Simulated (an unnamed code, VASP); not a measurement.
Ba2SeO in VASP and in the unnamed code

File POSCAR:

```
Ba2SeO
1.0
    2.1352816666      1.2328054450      7.1032797556
   -2.1352816666      1.2328054450      7.1032797556
    0.0000000000     -2.4656108900      7.1032797556
O Se Ba
1 1 2
Direct
    1.0000000000      0.0000000000      0.0000000000
    0.5000000000      0.5000000000      0.5000000000
    0.2637296068      0.2637296068      0.2637296068
    0.7362703932      0.7362703932      0.7362703932
```

INCAR.step1

```
SYSTEM = Ba2SeO
  PREC = Accurate
  ENCUT = 520
  ISMEAR = 0
  SIGMA = 0.01
  LREAL = .FALSE.
  LASPH = .TRUE.
  NELM = 80
  NBANDS = 24
  GGA = PE
  ALGO = Normal
  EDIFF = 1E-4
  LWAVE = .TRUE.
  LCHARG = .FALSE.
```

The input INCAR.step2:

```
SYSTEM = Ba2SeO
  PREC = Accurate
  ENCUT = 520
  EDIFF = 1E-6
  ISMEAR = 0
  SIGMA = 0.01
  LREAL = .FALSE.
  LASPH = .TRUE.
  NELM = 80
  ALGO = Normal
  ISIF = 2
  LWAVE = .FALSE.
  LCHARG = .FALSE.
  METAGGA = R2SCAN
  LMIXTAU = .TRUE.
  NBANDS = 24
  ISTART = 1
```

File KPOINTS:

```
Automatic mesh
0
G
  8 8 8
  0 0 0
```

Input for the unnamed code:

```yaml
crystal:
  lattice:
    - [2.1352816666, 1.232805445, 7.1032797556]
    - [-2.1352816666, 1.232805445, 7.1032797556]
    - [0.0, -2.46561089, 7.1032797556]
  atoms:
    - { symbol: O, position: [1.0, 0.0, 0.0] }
    - { symbol: Se, position: [0.5, 0.5, 0.5] }
    - { symbol: Ba, position: [0.2637296068, 0.2637296068, 0.2637296068] }
    - { symbol: Ba, position: [0.7362703932, 0.7362703932, 0.7362703932] }
kpoints:
  mp_grid: { grid: [8, 8, 8] }
  band_path:
    path:
      - [0.0, 0.0, 0.0]
      - [0.5, 0.5, 0.5]
      - [0.8132525805, 0.1867474195, 0.5]
      - [0.5, -0.1867474195, 0.1867474195]
      - [0.5, 0.0, 0.0]
      - [0.3433737097, -0.3433737097, 0.0]
      - [0.6566262903, 0.0, 0.3433737097]
      - [0.5, 0.0, 0.5]
      - [0.0, 0.5, 0.5]
    npoints: 1
hamiltonian:
  xc: r2scan
scf:
  occupations: { method: fixed }
  n_extra_bands: 5
output:
  forces: true
  stress: true
  eigenvalues: true
```

Alike in both runs: task single point; functional r2SCAN; k mesh 8 × 8 × 8; no spin polarisation.

```csv
,VASP,unnamed code
version,VASP 6.6.1,unnamed code
potentials or method,"VASP PAW PBE potentials, release 64 (O, Se, Ba_sv)","plane waves, PAW"
plane-wave cutoff (eV),520,500
occupations,"gaussian, width 0.01 eV",fixed
valence electrons in the cell,32,42
```

|  | VASP | unnamed code | unnamed code less VASP |
| --- | --- | --- | --- |
| gap on the k mesh at the Fermi level (eV) | 2.00 | 2.10 | +0.100 |
| pressure (GPa) | 0.9 | 0.0 | -0.91 |
| rms of the force components (eV/Å) | 0.012 | 0.000 | -0.0122 |

VASP's potentials were made for PBE, not for r2SCAN. Atom by atom the forces differ by 0.013 eV/Å (rms over components). VASP's potentials hold 32 valence electrons a cell and the unnamed code's 42, so a difference there can come from the potentials and not from the codes.

Spin-orbit coupling is off throughout.

Run times:

- unnamed code: 20 s of wall time on 2 threads of an Arm Neoverse V1, started by `dft run input.yaml --threads 2 --pin off --max-ram 2764MiB --backend cpu --events-out ev --progress --plain --runs-dir out`.

Each run was timed once on a shared host, so it is rough. A run may also have computed things that aren't shown. The unnamed code was a development build. These times show the scale of the cost.
